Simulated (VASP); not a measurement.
A run of VASP 6.6.1:

INCAR

```
SYSTEM = CoSi2
PREC = Accurate ; ENCUT = 600
EDIFF = 1E-6 ; ISMEAR = 0
SIGMA = 0.1 ; LREAL = .False.
LASPH = .True. ; NELM = 120
ALGO = Normal ; ISIF = 2
LWAVE = .False. ; LCHARG = .False.
GGA = PE ; NBANDS = 16
GGA_COMPAT = .False.
```

File KPOINTS:

```
regular mesh
0
Gamma
  14 14 14
  0 0 0
```

Contents of POSCAR:

```
CoSi2
1.0
    0.0000000000      2.6802275016      2.6802275016
    2.6802275016      0.0000000000      2.6802275016
    2.6802275016      2.6802275016      0.0000000000
Co Si
1 2
Direct
    0.0000000000      0.0000000000      0.0000000000
    0.2500000000      0.2500000000      0.2500000000
    0.7500000000      0.7500000000      0.7500000000
```

Potentials or basis: VASP PAW PBE potentials, release 64 (Co, Si).

Command:

```sh
$ cat potpaw_PBE.64/Co/POTCAR potpaw_PBE.64/Si/POTCAR > POTCAR
$ mpirun -np 1 vasp_std > vasp.out
```

Hardware: 1 thread of Intel Xeon 8481C, on a shared host.

Problem. Estimate the wall time of this run.

Solution. Run time: 52 s on 1 thread of Intel Xeon 8481C, with other jobs on the host, peak memory 0.22 GiB. Counts: scf iterations 14, k points 104.
